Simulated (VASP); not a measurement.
A run of VASP 6.6.1:

File INCAR:

```
PREC     = Accurate       # precision mode
ENCUT    = 400            # plane-wave cutoff, eV
EDIFF    = 1E-6           # SCF threshold, eV
ISMEAR   = 0              # smearing method
SIGMA    = 0.03           # smearing width, eV
LREAL    = False          # projectors in reciprocal space
LASPH    = True           # aspherical terms in the spheres
NELM     = 120            # most SCF steps
ALGO     = Normal         # electronic algorithm
ISIF     = 2              # what is computed and relaxed
LWAVE    = False          # write WAVECAR
LCHARG   = False          # write CHGCAR
GGA      = PE             # functional
IVDW     = 12             # dispersion correction
NBANDS   = 86             # bands
GGA_COMPAT= False
```

The input KPOINTS:

```
Automatic mesh
0
Gamma
  9 9 1
```

Contents of POSCAR:

```
CdS
1.0
    4.1909898963      0.0000000000      0.0000000000
   -2.0954949482      3.6295037172      0.0000000000
    0.0000000000      0.0000000000     27.3713448296
Cd S
8 8
Direct
    0.0000000000      0.0000000000      0.0000692559
    0.3333333333      0.6666666667      0.1249325089
    0.6666666667      0.3333333333      0.2499486634
    0.0000000000      0.0000000000      0.3749734890
    0.3333333333      0.6666666667      0.5000692559
    0.0000000000      0.0000000000      0.6249325089
    0.6666666667      0.3333333333      0.7499486634
    0.3333333333      0.6666666667      0.8749734890
    0.0000000000      0.0000000000      0.0938531382
    0.3333333333      0.6666666667      0.2187129599
    0.6666666667      0.3333333333      0.3437440494
    0.0000000000      0.0000000000      0.4687661530
    0.3333333333      0.6666666667      0.5938531382
    0.0000000000      0.0000000000      0.7187129599
    0.6666666667      0.3333333333      0.8437440494
    0.3333333333      0.6666666667      0.9687661530
```

Potentials or basis: VASP PAW PBE potentials, release 64 (Cd, S).

Launch:

```sh
$ cat potpaw_PBE.64/Cd/POTCAR potpaw_PBE.64/S/POTCAR > POTCAR
$ mpirun -np 1 vasp_std > vasp.out
```

Hardware: 1 thread of Oxide Virtual Turin-like Processor, with other jobs on the host.

Problem. How long does it take, and how much memory?

Solution. Run time: 10 min on 1 thread of Oxide Virtual Turin-like Processor, on a shared host, peak memory 0.45 GiB. Counts: scf iterations 17, k points 12.
